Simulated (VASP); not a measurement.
# Ce (Fm-3m) in VASP: notebook

Ce is run at these levels: LDA; tasks: single point.

All numbers are computed with VASP 6.6.1; they aren't measurements. Logs are shortened: lines on timing, memory, paths and dates and some standing lists are left out, and cuts for length are marked.

### 1 The cell of the first run

It takes space group Fm-3m (No. 225, cubic). Conventional cell: a = 5.074 Å, b = 5.074 Å, c = 5.074 Å, α = 90.00°, β = 90.00°, γ = 90.00°. Ce (site symmetry m-3m) has 12 Ce at 3.59 Å within 4.7 Å.

### 2 Single point, LDA, collinear spin, ferromagnetic start (32.65 Å³/atom)

Contents of INCAR:

```
SYSTEM = Ce
PREC     = Accurate       ! precision mode
ENCUT    = 500            ! plane-wave cutoff, eV
EDIFF    = 1E-6           ! SCF threshold, eV
ISMEAR   = -1             ! smearing method
SIGMA    = 0.1            ! smearing width, eV
LREAL    = .FALSE.        ! projectors in reciprocal space
LASPH    = .TRUE.         ! aspherical terms in the spheres
NELM     = 200            ! most SCF steps
ALGO     = Normal         ! electronic algorithm
ISIF     = 2              ! what is computed and relaxed
LWAVE    = .FALSE.        ! write WAVECAR
LCHARG   = .TRUE.         ! write CHGCAR
ISPIN    = 2              ! spin polarisation
MAGMOM   = 1              ! initial moments
LORBIT   = 11             ! projections on sites
LMAXMIX  = 6              ! l up to which the mixer works
GGA      = CA             ! functional
LELF     = .TRUE.         ! ELF
LVHAR    = .TRUE.       
NBANDS   = 16             ! bands
GGA_COMPAT= .FALSE.
```

Contents of KPOINTS:

```
regular mesh
0
G
  10 10 10
  0 0 0
```

Contents of POSCAR:

```
Ce
1.0
    0.0000000000      2.5368525656      2.5368525656
    2.5368525656      0.0000000000      2.5368525656
    2.5368525656      2.5368525656      0.0000000000
Ce
1
Direct
    0.0000000000      0.0000000000      0.0000000000
```

Potentials or basis: VASP PAW LDA potentials, release 64 (Ce).

Started as:

```
$ cat potpaw_LDA.64/Ce/POTCAR > POTCAR
$ mpirun -np 1 vasp_std > vasp.out
```

OUTCAR:

```text
SYSTEM = Ce
   PREC = Accurate
   ENCUT = 500
   EDIFF = 1E-6
   ISMEAR = -1
   LREAL = .FALSE.
   LASPH = .TRUE.
   NELM = 200
   ISIF = 2
   ISPIN = 2
   LORBIT = 11
   GGA = CA

 ion  position               nearest neighbor table
   1  0.000  0.000  0.000-

  LATTYP: Found a face centered cubic cell.
 ALAT       =     5.0737051312

  Lattice vectors:

 A1 = (   0.0000000000,   2.5368525656,   2.5368525656)
 A2 = (   2.5368525656,   0.0000000000,   2.5368525656)
 A3 = (   2.5368525656,   2.5368525656,   0.0000000000)

Analysis of symmetry for initial positions (statically):
=====================================================================
 Subroutine PRICEL returns:
 Original cell was already a primitive cell.

 Routine SETGRP: Setting up the symmetry group for a
 face centered cubic supercell.

 Subroutine GETGRP returns: Found 48 space group operations
 (whereof 48 operations were pure point group operations)
 out of a pool of 48 trial point group operations.

The static configuration has the point symmetry O_h .

Analysis of symmetry for dynamics (positions and initial velocities):
=====================================================================
 Subroutine PRICEL returns:
 Original cell was already a primitive cell.

 Routine SETGRP: Setting up the symmetry group for a
 face centered cubic supercell.

 Subroutine GETGRP returns: Found 48 space group operations
 (whereof 48 operations were pure point group operations)
 out of a pool of 48 trial point group operations.

The dynamic configuration has the point symmetry O_h .

Analysis of structural, dynamic, and magnetic symmetry:
=====================================================================
 Subroutine PRICEL returns:
 Original cell was already a primitive cell.

 Routine SETGRP: Setting up the symmetry group for a
 face centered cubic supercell.

 Subroutine GETGRP returns: Found 48 space group operations
 (whereof 48 operations were pure point group operations)
 out of a pool of 48 trial point group operations.

The overall configuration has the point symmetry O_h .

 Subroutine INISYM returns: Found 48 space group operations
 (whereof 48 operations are pure point group operations),
 and found     1 'primitive' translations

----------------------------------------------------------------------------------------

                                     Primitive cell

  volume of cell :      32.6524

  direct lattice vectors                    reciprocal lattice vectors
     0.000000000  2.536852566  2.536852566    -0.197094623  0.197094623  0.197094623
     2.536852566  0.000000000  2.536852566     0.197094623 -0.197094623  0.197094623
     2.536852566  2.536852566  0.000000000     0.197094623  0.197094623 -0.197094623

  length of vectors
     3.587651304  3.587651304  3.587651304     0.341377901  0.341377901  0.341377901

  position of ions in fractional coordinates (direct lattice)
     0.000000000  0.000000000  0.000000000

  ion indices of the primitive-cell ions
   primitive index   ion index
                 1           1

----------------------------------------------------------------------------------------

 KPOINTS: regular mesh

Automatic generation of k-mesh.
 Grid dimensions read from file:
 generate k-points for:   10   10   10

 Generating k-lattice:

  Cartesian coordinates                     Fractional coordinates (reciprocal lattice)
    -0.019709462  0.019709462  0.019709462     0.100000000  0.000000000  0.000000000
     0.019709462 -0.019709462  0.019709462     0.000000000  0.100000000  0.000000000
     0.019709462  0.019709462 -0.019709462     0.000000000  0.000000000  0.100000000

  Length of vectors
     0.034137790  0.034137790  0.034137790

  Shift w.r.t. Gamma in fractional coordinates (k-lattice)
     0.000000000  0.000000000  0.000000000

 Subroutine IBZKPT returns following result:
 ===========================================

 Found     47 irreducible k-points:

 Following reciprocal coordinates:
            Coordinates               Weight
  0.000000  0.000000  0.000000      1.000000
  0.100000  0.000000  0.000000      8.000000
  0.200000  0.000000  0.000000      8.000000
  0.300000  0.000000  0.000000      8.000000
  0.400000  0.000000  0.000000      8.000000
  0.500000  0.000000  0.000000      4.000000
[... 16 lines left out ...]
  0.300000  0.300000  0.000000      6.000000
  0.400000  0.300000  0.000000     24.000000
 [... further k-points ...]
   k-points           NKPTS =     47   k-points in BZ     NKDIM =     47   number of bands    NBANDS=     16
   number of dos      NEDOS =    301   number of ions     NIONS =      1
   total plane-waves  NPLWV =  21952
   dimension x,y,z NGX =    28 NGY =   28 NGZ =   28
   dimension x,y,z NGXF=    56 NGYF=   56 NGZF=   56
   ions per type =               1
   NGX,Y,Z   is equivalent  to a cutoff of  12.97, 12.97, 12.97 a.u.
   NGXF,Y,Z  is equivalent  to a cutoff of  25.95, 25.95, 25.95 a.u.
 SYSTEM =  Ce
   PREC   = accura    normal or accurate (medium, high low for compatibility)
   ISTART =      0    job   : 0-new  1-cont  2-samecut
   ICHARG =      2    charge: 1-file 2-atom 10-const
   ISPIN  =      2    spin polarized calculation?
   LNONCOLLINEAR =      F non collinear calculations
   LSORBIT =      F    spin-orbit coupling
   LASPH  =      T    aspherical Exc in radial PAW
   ENCUT  =  500.0 eV  36.75 Ry    6.06 a.u.   6.54  6.54  6.54*2*pi/ulx,y,z
   NELM   =    200;   NELMIN=  2; NELMDL= -5     # of ELM steps
   EDIFF  = 0.1E-05   stopping-criterion for ELM
   LREAL  =      F    real-space projection
   EDIFFG = 0.1E-04   stopping-criterion for IOM
   NSW    =      0    number of steps for IOM
   IBRION =     -1    ionic relax: 0-MD 1-quasi-New 2-CG
   NFREE  =      0    steps in history (QN), initial steepest desc. (CG)
   ISIF   =      2    stress and relaxation
   ISYM   =      2    0-nonsym 1-usesym 2-fastsym
   POTIM  = 0.5000    time-step for ionic-motion
   TEBEG  =    0.0;   TEEND  =   0.0 temperature during run
   PSTRESS=    0.0 pullay stress
   NELECT =      12.0000    total number of electrons
   NUPDOWN=      -1.0000    fix difference up-down
   EMIN   =  10.00;   EMAX   =-10.00  energy-range for DOS
   EFERMI =   0.00;   METHOD = LEGACY
   ISMEAR =    -1;   SIGMA  =   0.10  broadening in eV -4-tet -1-fermi 0-gaus
   EFERMI_NEDOS =   21; number of points for ismear=-14 and -15
   IALGO  =     38    algorithm
   IMIX   =      4    mixing-type and parameters
     AMIX     =   0.40;   BMIX     =  1.00
     AMIX_MAG =   1.60;   BMIX_MAG =  1.00
  volume/ion in A,a.u.               =      32.65       220.35
  Fermi-wavevector in a.u.,A,eV,Ry     =   1.172636  2.215961 18.709045  1.375076
  Thomas-Fermi vector in A             =   2.309062
   LORBIT       =     11    0 simple, 1 ext, 2 COOP (PROOUT), +10 PAW based schemes
   GGA     = CA    functional components
   LHFCALC =     F    Hartree Fock is set to
   AEXX    =    0.0000 exact exchange contribution
   IVDW    =     0    specifies the selected vdW correction
   LEPSILON=     F    determine dielectric tensor
   LRPA    =     F    only Hartree local field effects (RPA)
 spin polarized calculation
  energy-cutoff  :      500.00
  volume of cell :       32.65
 maximum number of plane-waves:       869
 NGX is ok and might be reduce to    28

 number of electron      12.0000000 magnetization       0.0119619

 Free energy of the ion-electron system (eV)
  ---------------------------------------------------
  ext. energy  EPLUGINS =         0.00000000
  ---------------------------------------------------
  free energy    TOTEN  =        -6.58708038 eV

  energy without entropy =       -6.41891442  energy(sigma->0) =       -6.50299740

 E-fermi :   6.9869     XC(G=0): -10.5046

 val. band max:        6.9851512415   @ k =   0.0000   0.0000   0.0000
 cond. band min:       6.9898300063   @ k =   0.4000   0.1000   0.0000
 fundamental gap:      0.0046787648
 Fermi energy:         6.9868604953

 spin component 1

 k-point     1 :       0.0000    0.0000    0.0000
  band No.  band energies     occupation
      1     -27.4477      1.00000
      2      -9.3828      1.00000
      3      -9.3828      1.00000
      4      -9.3828      1.00000
      5       3.7791      1.00000
      6       6.9792      0.51903
[... 8 lines left out ...]
     15       8.6619      0.00000
     16      11.3400      0.00000
[... 419 lines left out ...]
 k-point    24 :       0.4000    0.3000    0.0000
  band No.  band energies     occupation
      1     -27.1812      1.00000
      2     -10.6777      1.00000
      3      -9.9088      1.00000
      4      -9.8485      1.00000
      5       5.5306      1.00000
      6       5.9964      0.99995
[... 8 lines left out ...]
     15      11.6072      0.00000
     16      12.8362      0.00000

 [... further k-points ...]

 spin component 2

 k-point     1 :       0.0000    0.0000    0.0000
  band No.  band energies     occupation
      1     -27.4432      1.00000
      2      -9.3789      1.00000
      3      -9.3789      1.00000
      4      -9.3789      1.00000
      5       3.7812      1.00000
      6       6.9852      0.50427
[... 8 lines left out ...]
     15       8.6642      0.00000
     16      11.3426      0.00000
[... 419 lines left out ...]
 k-point    24 :       0.4000    0.3000    0.0000
  band No.  band energies     occupation
      1     -27.1766      1.00000
      2     -10.6741      1.00000
      3      -9.9051      1.00000
      4      -9.8448      1.00000
      5       5.5327      1.00000
      6       5.9990      0.99995
[... 8 lines left out ...]
     15      11.6100      0.00000
     16      12.8389      0.00000

 [... further k-points ...]

------------------------ aborting loop because EDIFF is reached ----------------------------------------

  FORCE on cell =-STRESS in cart. coord.  units (eV):
  Direction    XX          YY          ZZ          XY          YZ          ZX
  --------------------------------------------------------------------------------------
  -------------------------------------------------------------------------------------
  Total       -1.7923986     -1.7923986     -1.7923986      0.0000000      0.0000000      0.0000000
  in kB      -87.9487134    -87.9487134    -87.9487134      0.0000000      0.0000000      0.0000000
  external PRESSURE =     -87.9487134 kB  Pullay stress =       0.0000000 kB

 VOLUME and BASIS-vectors are now :
 -----------------------------------------------------------------------------
  energy-cutoff  :      500.00
  volume of cell :       32.65
      direct lattice vectors                 reciprocal lattice vectors
     0.000000000  2.536852566  2.536852566    -0.197094623  0.197094623  0.197094623
     2.536852566  0.000000000  2.536852566     0.197094623 -0.197094623  0.197094623
     2.536852566  2.536852566  0.000000000     0.197094623  0.197094623 -0.197094623

 POSITION                                       TOTAL-FORCE (eV/Angst)
 -----------------------------------------------------------------------------------
      0.00000      0.00000      0.00000         0.000000     -0.000000     -0.000000
 -----------------------------------------------------------------------------------
    total drift:                                0.000000     -0.000000      0.000000

  FREE ENERGIE OF THE ION-ELECTRON SYSTEM (eV)
  ---------------------------------------------------
  free  energy   TOTEN  =        -6.5870803774 eV

  energy  without entropy=       -6.4189144161  energy(sigma->0) =       -6.50299740

 total charge

# of ion       s       p       d       f       tot
--------------------------------------------------
    1        2.091   5.589   0.997   1.039   9.716

 magnetization (x)

# of ion       s       p       d       f       tot
--------------------------------------------------
    1        0.000   0.000   0.000   0.010   0.010
```

Run time: 99 s. Hardware: 1 thread of Intel Xeon 8481C, shared host; peak memory 0.19 GiB.

Results:

* Free energy: -6.5871 eV
* Pressure: -8.8 GPa
* Band gap on the k mesh: zero (filled and empty bands overlap)
* Net moment: 0.01 μB per cell
* Valence electrons inside the program's atomic spheres: Ce 9.72

Caveat: the magnetic or orbital state may not be the lowest; the cell stands under tension; the moments typed at the start vanished in this run; spin-orbit coupling is left out, which moves the levels of the heavy elements; semilocal functionals describe open f shells poorly, which spoils levels, moments and volumes. The state reached can hang on the start; a lower one may exist.

### 3 Single point, LDA, collinear spin, ferromagnetic start (36.09 Å³/atom)

This run uses another cell than the first one, of 36.09 Å³/atom.

Contents of INCAR:

```
SYSTEM = Ce
ALGO = Normal ; EDIFF = 1E-6
ENCUT = 500 ; GGA = CA
GGA_COMPAT = .False. ; ISIF = 2
ISMEAR = -1 ; ISPIN = 2
LASPH = .True. ; LCHARG = .True.
LELF = .True. ; LMAXMIX = 6
LORBIT = 11 ; LREAL = .False.
LVHAR = .True. ; LWAVE = .False.
MAGMOM = 1 ; NBANDS = 16
NELM = 200 ; PREC = Accurate
SIGMA = 0.1
```

Contents of KPOINTS:

```
k-points
0
Gamma
  10 10 10
  0 0 0
```

Contents of POSCAR:

```
Ce
1.0
    0.0000000000      2.6229124384      2.6229124384
    2.6229124384      0.0000000000      2.6229124384
    2.6229124384      2.6229124384      0.0000000000
Ce
1
Direct
    0.0000000000      0.0000000000      0.0000000000
```

Potentials or basis: VASP PAW LDA potentials, release 64 (Ce).

Started as:

```
$ cat potpaw_LDA.64/Ce/POTCAR > POTCAR
$ mpirun -np 1 vasp_std > vasp.out
```

Run time: 79 s. Hardware: 1 thread of Intel Xeon 8481C, shared host; peak memory 0.19 GiB.

The run converged. Its results:

```
Free energy                                           : -6.4039 eV
Pressure                                              : -8.5 GPa
Net moment                                            : 0.85 μB per cell
Site moments                                          : Ce +0.73 μB
Valence electrons inside the program's atomic spheres : Ce 9.65
```

Levels at points of the mesh, in eV from the Fermi level:
Spin up:
```
           k point  band 3  band 4  band 5  band 6  band 7  band 8  band 9  band 10
(0.00, 0.00, 0.00)  -16.75  -16.75   -3.37   -0.11    0.19    0.19    0.19     0.60
(0.50, 0.00, 0.00)  -16.92  -16.92   -1.75   -0.06    0.21    0.21    0.35     0.50
(0.50, 0.50, 0.00)  -17.21  -17.21   -1.92   -1.33    0.25    0.28    0.28     0.30
```
Spin down:
```csv
k point,band 3,band 4,band 5,band 6,band 7,band 8
"(0.00, 0.00, 0.00)",-16.48,-16.48,-3.21,0.31,0.61,0.61
"(0.50, 0.00, 0.00)",-16.64,-16.64,-1.58,0.34,0.61,0.61
"(0.50, 0.50, 0.00)",-16.94,-16.94,-1.78,-1.15,0.64,0.67
```

Caveat: the magnetic or orbital state may not be the lowest; the cell stands under tension; spin-orbit coupling is left out, which moves the levels of the heavy elements; semilocal functionals describe open f shells poorly, which spoils levels, moments and volumes.

### 4 Single point, LDA, collinear spin, ferromagnetic start (37.81 Å³/atom)

This run uses another cell than the first one, of 37.81 Å³/atom.

Contents of INCAR:

```
PREC = Accurate ; ENCUT = 500
EDIFF = 1E-6 ; ISMEAR = -1
SIGMA = 0.1 ; LREAL = F
LASPH = T ; NELM = 200
ALGO = Normal ; ISIF = 2
LWAVE = F ; LCHARG = F
ISPIN = 2 ; MAGMOM = 1
LORBIT = 11 ; LMAXMIX = 6
GGA = CA ; NBANDS = 16
GGA_COMPAT = F
```

Contents of KPOINTS:

```
regular mesh
0
Gamma
  10 10 10
```

Contents of POSCAR:

```
Ce
1.0
    0.0000000000      2.6639020660      2.6639020660
    2.6639020660      0.0000000000      2.6639020660
    2.6639020660      2.6639020660      0.0000000000
Ce
1
Direct
    0.0000000000      0.0000000000      0.0000000000
```

Started as:

```
$ cat potpaw_LDA.64/Ce/POTCAR > POTCAR
$ mpirun -np 1 vasp_std > vasp.out
```

Run time: 53 s. Hardware: 1 thread of Intel Xeon 8481C, shared host; peak memory 0.19 GiB.

It converged, with:

```
Free energy                                           : -6.3140 eV
Pressure                                              : -8.6 GPa
Net moment                                            : 1.02 μB per cell
Site moments                                          : Ce +0.86 μB
Valence electrons inside the program's atomic spheres : Ce 9.62
```

Levels at points of the mesh, in eV from the Fermi level:
Spin up:
```
           k point  band 3  band 4  band 5  band 6  band 7  band 8  band 9  band 10
(0.00, 0.00, 0.00)  -16.89  -16.89   -3.41   -0.11    0.17    0.17    0.17     0.55
(0.50, 0.00, 0.00)  -17.03  -17.03   -1.72   -0.06    0.20    0.20    0.31     0.45
(0.50, 0.50, 0.00)  -17.28  -17.28   -1.83   -1.25    0.23    0.25    0.25     0.27
```
Spin down:
```
           k point  band 1  band 2  band 3  band 4  band 5  band 6  band 7  band 8  band 9  band 10
(0.00, 0.00, 0.00)  -34.27  -16.56  -16.56  -16.56   -3.21    0.40    0.66    0.66    0.66     1.03
(0.50, 0.00, 0.00)  -34.12  -17.69  -16.71  -16.71   -1.51    0.42    0.66    0.66    0.83     0.96
(0.50, 0.50, 0.00)  -34.08  -17.62  -16.97  -16.97   -1.65   -1.04    0.69    0.71    0.71     0.76
```

Caveat: the magnetic or orbital state may not be the lowest; the cell stands under tension; spin-orbit coupling is left out, which moves the levels of the heavy elements; semilocal functionals describe open f shells poorly, which spoils levels, moments and volumes.

### 5 Summary

| cell | gap on the mesh (eV) | pressure (GPa) | moment (μB) |
| --- | --- | --- | --- |
| a = 3.588 Å, angles 60.0°, 1 atom | none | -8.8 | 0.01 |
| a = 3.709 Å, angles 60.0°, 1 atom | none | -8.5 | 0.85 |
| a = 3.767 Å, angles 60.0°, 1 atom | none | -8.6 | 1.02 |

Alike in all rows: task single point; level LDA; potentials or basis VASP PAW LDA potentials, release 64 (Ce); spin collinear, ferromagnetic start; k mesh 10 × 10 × 10; cutoff (eV) 500; smearing fermi-dirac 0.1 eV.

Caveats: the magnetic or orbital state may not be the lowest; the cell stands under tension; spin-orbit coupling is left out, which moves the levels of the heavy elements; semilocal functionals describe open f shells poorly, which spoils levels, moments and volumes; the moments typed at the start vanished in this run (at least some runs).

Absolute energies hang on the potentials; compare differences alone.
